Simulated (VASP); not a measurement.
# Li2O (Fm-3m) in VASP: single point with r2SCAN

Aim: the single point of Li2O with r2SCAN.

Program: VASP 6.6.1. These are calculated values, not measurements. Logs are shortened: lines on timing, memory, paths and dates and some standing lists are left out, and cuts for length are marked.

**1. The cell of the first run**

Symmetry: Fm-3m, No. 225, cubic system. The conventional cell has a = 4.429 Å, b = 4.429 Å, c = 4.429 Å, α = 90.00°, β = 90.00°, γ = 90.00°. Within 2.5 Å of Li (site symmetry -43m) lie 4 O at 1.92 Å and 6 Li at 2.21 Å. O (site symmetry m-3m) has 8 Li at 1.92 Å within 2.5 Å.

**2. Single point, r2SCAN**

The input, POSCAR:

```
Li2O
1.0
    2.2146740081      2.2146740081      0.0000000000
   -2.2146740081      2.2146740081      0.0000000000
    0.0000000000      2.2146740081      2.2146740081
Li O
2 1
Direct
    0.2500000000      0.7500000000      0.5000000000
    0.7500000000      0.2500000000      0.5000000000
    0.0000000000      0.0000000000      0.0000000000
```

The input, INCAR.step1:

```
SYSTEM = Li2O
  ALGO = Normal
  EDIFF = 1E-5
  ENCUT = 1480
  GGA = PE
  GGA_COMPAT = .False.
  ISMEAR = 0
  LASPH = .True.
  LCHARG = .False.
  LREAL = .False.
  LWAVE = .True.
  NBANDS = 13
  NELM = 120
  PREC = Accurate
  SIGMA = 0.01
```

The input, INCAR.step2:

```
SYSTEM = Li2O
  ALGO = Normal
  EDIFF = 1E-6
  ENCUT = 1480
  GGA_COMPAT = .False.
  ISIF = 2
  ISMEAR = 0
  ISTART = 1
  LASPH = .True.
  LCHARG = .False.
  LMIXTAU = .True.
  LREAL = .False.
  LWAVE = .False.
  METAGGA = R2SCAN
  NBANDS = 13
  NELM = 120
  PREC = Accurate
  SIGMA = 0.01
```

The input, KPOINTS:

```
k-points
0
Gamma
  8 8 8
  0 0 0
```

Potentials or basis: VASP PAW PBE potentials, release 64 (Li_sv, O_h).

On the command line:

```sh
cat potpaw_PBE.64/Li_sv/POTCAR potpaw_PBE.64/O_h/POTCAR > POTCAR
cp INCAR.step1 INCAR
mpirun -np 1 vasp_std > vasp.out
cp INCAR.step2 INCAR
mpirun -np 1 vasp_std > vasp.out
```

OUTCAR:

```text
SYSTEM = Li2O
   EDIFF = 1E-6
   ENCUT = 1480
   ISIF = 2
   ISMEAR = 0
   ISTART = 1
   LASPH = .True.
   LREAL = .False.
   METAGGA = R2SCAN
   NELM = 120
   PREC = Accurate

 ion  position               nearest neighbor table
   1  0.250  0.750  0.500-   3 1.92   3 1.92   3 1.92   3 1.92   2 2.21   2 2.21   2 2.21   2 2.21
                             2 2.21   2 2.21
   2  0.750  0.250  0.500-   3 1.92   3 1.92   3 1.92   3 1.92   1 2.21   1 2.21   1 2.21   1 2.21
                             1 2.21   1 2.21
   3  0.000  0.000  0.000-   1 1.92   2 1.92   1 1.92   2 1.92   2 1.92   1 1.92   2 1.92   1 1.92

  LATTYP: Found a face centered cubic cell.
 ALAT       =     4.4293480162

  Lattice vectors:

 A1 = (   0.0000000000,   2.2146740081,   2.2146740081)
 A2 = (   2.2146740081,   0.0000000000,   2.2146740081)
 A3 = (   2.2146740081,   2.2146740081,   0.0000000000)

Analysis of symmetry for initial positions (statically):
=====================================================================
 Subroutine PRICEL returns:
 Original cell was already a primitive cell.

 Routine SETGRP: Setting up the symmetry group for a
 face centered cubic supercell.

 Subroutine GETGRP returns: Found 48 space group operations
 (whereof 48 operations were pure point group operations)
 out of a pool of 48 trial point group operations.

The static configuration has the point symmetry O_h .

Analysis of symmetry for dynamics (positions and initial velocities):
=====================================================================
 Subroutine PRICEL returns:
 Original cell was already a primitive cell.

 Routine SETGRP: Setting up the symmetry group for a
 face centered cubic supercell.

 Subroutine GETGRP returns: Found 48 space group operations
 (whereof 48 operations were pure point group operations)
 out of a pool of 48 trial point group operations.

The dynamic configuration has the point symmetry O_h .

 Subroutine INISYM returns: Found 48 space group operations
 (whereof 48 operations are pure point group operations),
 and found     1 'primitive' translations

----------------------------------------------------------------------------------------

                                     Primitive cell

  volume of cell :      21.7250

  direct lattice vectors                    reciprocal lattice vectors
     2.214674008  2.214674008  0.000000000     0.225766861  0.225766861 -0.225766861
    -2.214674008  2.214674008  0.000000000    -0.225766861  0.225766861 -0.225766861
     0.000000000  2.214674008  2.214674008     0.000000000  0.000000000  0.451533723

  length of vectors
     3.132022018  3.132022018  3.132022018     0.391039675  0.391039675  0.451533723

  position of ions in fractional coordinates (direct lattice)
     0.250000000  0.750000000  0.500000000
     0.750000000  0.250000000  0.500000000
     0.000000000  0.000000000  0.000000000

  ion indices of the primitive-cell ions
   primitive index   ion index
                 1           1
                 2           2
                 3           3

----------------------------------------------------------------------------------------

 KPOINTS: k-points

Automatic generation of k-mesh.
 Grid dimensions read from file:
 generate k-points for:    8    8    8

 Generating k-lattice:

  Cartesian coordinates                     Fractional coordinates (reciprocal lattice)
     0.028220858  0.028220858 -0.028220858     0.125000000  0.000000000  0.000000000
    -0.028220858  0.028220858 -0.028220858     0.000000000  0.125000000  0.000000000
     0.000000000  0.000000000  0.056441715     0.000000000  0.000000000  0.125000000

  Length of vectors
     0.048879959  0.048879959  0.056441715

  Shift w.r.t. Gamma in fractional coordinates (k-lattice)
     0.000000000  0.000000000  0.000000000

 Subroutine IBZKPT returns following result:
 ===========================================

 Found     29 irreducible k-points:

 Following reciprocal coordinates:
            Coordinates               Weight
  0.000000  0.000000  0.000000      1.000000
  0.125000  0.000000  0.000000      8.000000
  0.250000  0.000000  0.000000      8.000000
  0.375000  0.000000  0.000000      8.000000
  0.500000  0.000000  0.000000      4.000000
  0.125000  0.125000  0.000000     12.000000
[... 16 lines left out ...]
  0.375000  0.250000  0.125000     48.000000
  0.500000  0.250000  0.125000     24.000000
 [... further k-points ...]
   k-points           NKPTS =     29   k-points in BZ     NKDIM =     29   number of bands    NBANDS=     13
   number of dos      NEDOS =    301   number of ions     NIONS =      3
   total plane-waves  NPLWV =  64000
   dimension x,y,z NGX =    40 NGY =   40 NGZ =   40
   dimension x,y,z NGXF=    80 NGYF=   80 NGZF=   80
   ions per type =               2   1
   NGX,Y,Z   is equivalent  to a cutoff of  21.23, 21.23, 21.23 a.u.
   NGXF,Y,Z  is equivalent  to a cutoff of  42.46, 42.46, 42.46 a.u.
 SYSTEM =  Li2O
   PREC   = accura    normal or accurate (medium, high low for compatibility)
   ISTART =      1    job   : 0-new  1-cont  2-samecut
   ICHARG =      0    charge: 1-file 2-atom 10-const
   ISPIN  =      1    spin polarized calculation?
   LNONCOLLINEAR =      F non collinear calculations
   LSORBIT =      F    spin-orbit coupling
   LASPH  =      T    aspherical Exc in radial PAW
   ENCUT  = 1480.0 eV 108.78 Ry   10.43 a.u.   9.82  9.82  9.82*2*pi/ulx,y,z
   NELM   =    120;   NELMIN=  2; NELMDL=  0     # of ELM steps
   EDIFF  = 0.1E-05   stopping-criterion for ELM
   LREAL  =      F    real-space projection
   EDIFFG = 0.1E-04   stopping-criterion for IOM
   NSW    =      0    number of steps for IOM
   IBRION =     -1    ionic relax: 0-MD 1-quasi-New 2-CG
   NFREE  =      0    steps in history (QN), initial steepest desc. (CG)
   ISIF   =      2    stress and relaxation
   ISYM   =      2    0-nonsym 1-usesym 2-fastsym
   POTIM  = 0.5000    time-step for ionic-motion
   TEBEG  =    0.0;   TEEND  =   0.0 temperature during run
   PSTRESS=    0.0 pullay stress
   NELECT =      12.0000    total number of electrons
   NUPDOWN=      -1.0000    fix difference up-down
   EMIN   =  10.00;   EMAX   =-10.00  energy-range for DOS
   EFERMI =   0.00;   METHOD = LEGACY
   ISMEAR =     0;   SIGMA  =   0.01  broadening in eV -4-tet -1-fermi 0-gaus
   EFERMI_NEDOS =   21; number of points for ismear=-14 and -15
   IALGO  =     38    algorithm
   IMIX   =      4    mixing-type and parameters
     AMIX     =   0.40;   BMIX     =  1.00
     AMIX_MAG =   1.60;   BMIX_MAG =  1.00
  volume/ion in A,a.u.               =       7.24        48.87
  Fermi-wavevector in a.u.,A,eV,Ry     =   1.343225  2.538327 24.548359  1.804253
  Thomas-Fermi vector in A             =   2.471316
   LORBIT       =      0    0 simple, 1 ext, 2 COOP (PROOUT), +10 PAW based schemes
   METAGGA = R2SCAN    functional components
   LHFCALC =     F    Hartree Fock is set to
   AEXX    =    0.0000 exact exchange contribution
   IVDW    =     0    specifies the selected vdW correction
   LEPSILON=     F    determine dielectric tensor
   LRPA    =     F    only Hartree local field effects (RPA)
 non-spin polarized calculation
 Gauss-broadening in eV      SIGMA  =   0.01
  energy-cutoff  :     1480.00
  volume of cell :       21.72
 maximum number of plane-waves:      2826
   NGX = 19   NGY = 19   NGZ = 19

 number of electron      12.0000001 magnetization

 Free energy of the ion-electron system (eV)
  ---------------------------------------------------
  ext. energy  EPLUGINS =         0.00000000
  ---------------------------------------------------
  free energy    TOTEN  =       -16.77844370 eV

  energy without entropy =      -16.77844370  energy(sigma->0) =      -16.77844370

 E-fermi :   2.0670     XC(G=0): -10.8611

 val. band max:        2.0127980027   @ k =   0.0000   0.0000   0.0000
 cond. band min:       7.9392898509   @ k =   0.5000   0.5000   0.0000
 fundamental gap:      5.9264918482
 Fermi energy:         2.0670078839

 k-point     1 :       0.0000    0.0000    0.0000
  band No.  band energies     occupation
      1     -42.1737      2.00000
      2     -41.7005      2.00000
      3     -14.5488      2.00000
      4       2.0128      2.00000
      5       2.0128      2.00000
      6       2.0128      2.00000
      7       9.2141      0.00000
      8      15.9168      0.00000
      9      15.9168      0.00000
     10      15.9168      0.00000
     11      23.6618      0.00000
     12      23.6618      0.00000
     13      23.6618      0.00000

 k-point     2 :       0.1250    0.0000    0.0000
  band No.  band energies     occupation
      1     -42.1522      2.00000
      2     -41.7154      2.00000
      3     -14.5235      2.00000
      4       1.4778      2.00000
      5       1.9296      2.00000
      6       1.9296      2.00000
      7       9.5964      0.00000
      8      16.0270      0.00000
      9      16.1660      0.00000
     10      16.1661      0.00000
     11      21.9801      0.00000
     12      21.9801      0.00000
     13      24.3519      0.00000

 k-point     3 :       0.2500    0.0000    0.0000
  band No.  band energies     occupation
      1     -42.0926      2.00000
      2     -41.7590      2.00000
      3     -14.4584      2.00000
      4       0.3500      2.00000
      5       1.7405      2.00000
      6       1.7405      2.00000
      7      10.5746      0.00000
      8      15.9811      0.00000
      9      16.3918      0.00000
     10      16.3918      0.00000
     11      21.1732      0.00000
     12      21.1732      0.00000
     13      26.0412      0.00000
[... 305 lines left out ...]
 k-point    23 :       0.3750    0.2500    0.1250
  band No.  band energies     occupation
      1     -41.9849      2.00000
      2     -41.8406      2.00000
      3     -14.3588      2.00000
      4      -0.4014      2.00000
      5       0.8652      2.00000
      6       1.2915      2.00000
      7      10.9443      0.00000
      8      14.9509      0.00000
      9      17.4236      0.00000
     10      17.9343      0.00000
     11      20.4098      0.00000
     12      24.5097      0.00000
     13      27.9430      0.00000

 k-point    24 :       0.5000    0.2500    0.1250
  band No.  band energies     occupation
      1     -41.9106      2.00000
      2     -41.9094      2.00000
      3     -14.3341      2.00000
      4      -0.6821      2.00000
      5       0.9162      2.00000
      6       1.0884      2.00000
      7      11.3340      0.00000
      8      14.5591      0.00000
      9      17.3005      0.00000
     10      17.9266      0.00000
     11      22.5803      0.00000
     12      22.8726      0.00000
     13      28.6955      0.00000

 [... further k-points ...]

------------------------ aborting loop because EDIFF is reached ----------------------------------------

  FORCE on cell =-STRESS in cart. coord.  units (eV):
  Direction    XX          YY          ZZ          XY          YZ          ZX
  --------------------------------------------------------------------------------------
  -------------------------------------------------------------------------------------
  Total        1.5097720      1.5097720      1.5097720     -0.0000000     -0.0000000      0.0000000
  in kB      111.3429029    111.3429029    111.3429029     -0.0000000     -0.0000000      0.0000000
  external PRESSURE =     111.3429029 kB  Pullay stress =       0.0000000 kB

 VOLUME and BASIS-vectors are now :
 -----------------------------------------------------------------------------
  energy-cutoff  :     1480.00
  volume of cell :       21.72
      direct lattice vectors                 reciprocal lattice vectors
     2.214674008  2.214674008  0.000000000     0.225766861  0.225766861 -0.225766861
    -2.214674008  2.214674008  0.000000000    -0.225766861  0.225766861 -0.225766861
     0.000000000  2.214674008  2.214674008     0.000000000  0.000000000  0.451533723

 POSITION                                       TOTAL-FORCE (eV/Angst)
 -----------------------------------------------------------------------------------
     -1.10734      3.32201      1.10734         0.000000     -0.000000      0.000000
      1.10734      3.32201      1.10734        -0.000000      0.000000     -0.000000
      0.00000      0.00000      0.00000         0.000000      0.000000      0.000000
 -----------------------------------------------------------------------------------
    total drift:                                0.000000      0.000000     -0.000000

  FREE ENERGIE OF THE ION-ELECTRON SYSTEM (eV)
  ---------------------------------------------------
  free  energy   TOTEN  =       -16.7784436963 eV

  energy  without entropy=      -16.7784436963  energy(sigma->0) =      -16.77844370
```

Wall time 100 s (1 thread of Intel Xeon Platinum 8488C (Sapphire Rapids), shared host); peak memory 0.26 GiB.

Results:

```yaml
Free_energy: -16.7784 eV
Pressure: 11.1 GPa
Band_gap_on_the_k_mesh: 5.93 eV (least direct gap 7.20 eV)
```

Caveat: the cell stands under pressure; the PAW data sets were made with another functional, which shifts forces and pressure a little. A k mesh can miss the band edges.
